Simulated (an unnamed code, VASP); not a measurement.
Two plane-wave programs on BeZn15O16

```
Be Zn O
1.0
     6.49862    0.00000    0.00000
    -3.24931    5.62797    0.00000
     0.00000    0.00000   10.41142
Be Zn O
1 15 16
Direct
  0.16667 0.33333 0.25339
  0.16667 0.33333 0.74851
  0.16599 0.83300 0.24847
  0.17103 0.83552 0.75009
  0.66700 0.33401 0.24847
  0.66448 0.32897 0.75009
  0.66700 0.83300 0.24847
  0.66448 0.83552 0.75009
  0.33015 0.16985 0.00765
  0.32985 0.17015 0.49230
  0.33015 0.66029 0.00765
  0.32985 0.65970 0.49230
  0.83971 0.16985 0.00765
  0.84030 0.17015 0.49230
  0.83333 0.66667 0.99626
  0.83333 0.66667 0.50218
  0.31451 0.18549 0.20042
  0.33262 0.16738 0.68488
  0.31451 0.62903 0.20042
  0.33262 0.66524 0.68488
  0.87097 0.18549 0.20042
  0.83476 0.16738 0.68488
  0.83333 0.66667 0.18715
  0.83333 0.66667 0.69393
  0.16667 0.33333 0.41436
  0.16667 0.33333 0.93809
  0.16534 0.83267 0.43899
  0.17223 0.83611 0.94327
  0.66733 0.33466 0.43899
  0.66389 0.32777 0.94327
  0.66733 0.83267 0.43899
  0.66389 0.83611 0.94327
```

Alike in both runs: functional PBE; k mesh 3 × 3 × 2; occupations fermi-dirac, width 0.01 eV; no spin polarisation.

The unnamed code relaxed the structure, and its values are those at the end. VASP's run is a single point on that final structure, the one shown.

|  | VASP | unnamed code |
| --- | --- | --- |
| version | VASP 6.6.1 | unnamed code |
| potentials or method | VASP PAW PBE potentials, release 64 (Be, Zn, O) | plane-wave PAW, scalar-relativistic |
| plane-wave cutoff (eV) | 520 | 420 |
| valence electrons in the cell | 278 | 278 |

```tsv
	VASP	unnamed code	unnamed code less VASP
gap on the k mesh at the Fermi level (eV)	0.90	0.91	+0.016
pressure (GPa)	1.2	0.3	-0.90
rms of the force components (eV/Å)	0.012	0.005	-0.0066
```

With one functional, cell and mesh, what is left measures potentials, basis and numerics. The unnamed code's warnings: stress scf threshold loose.

How long it took:

|  | unnamed code | VASP |
| --- | --- | --- |
| wall time | 242 s | not given |
| run on | 1 thread | 1 MPI rank |
| processor | Arm Neoverse V2 | AMD EPYC 7R13 (Zen 3) |
| GPUs | none | 1 NVIDIA H100 GPU |
| launch command | `dft run input.yaml --threads 1 --pin off --max-ram 3072MiB --backend cpu --events-out ev --progress --plain --runs-dir out` | `mpirun -np 1 vasp_std > vasp.out` |

Each time is that of a single run on a shared host, so it is rough. The unnamed code's time covers its whole relaxation, of 6 steps. The unnamed code was a development build.
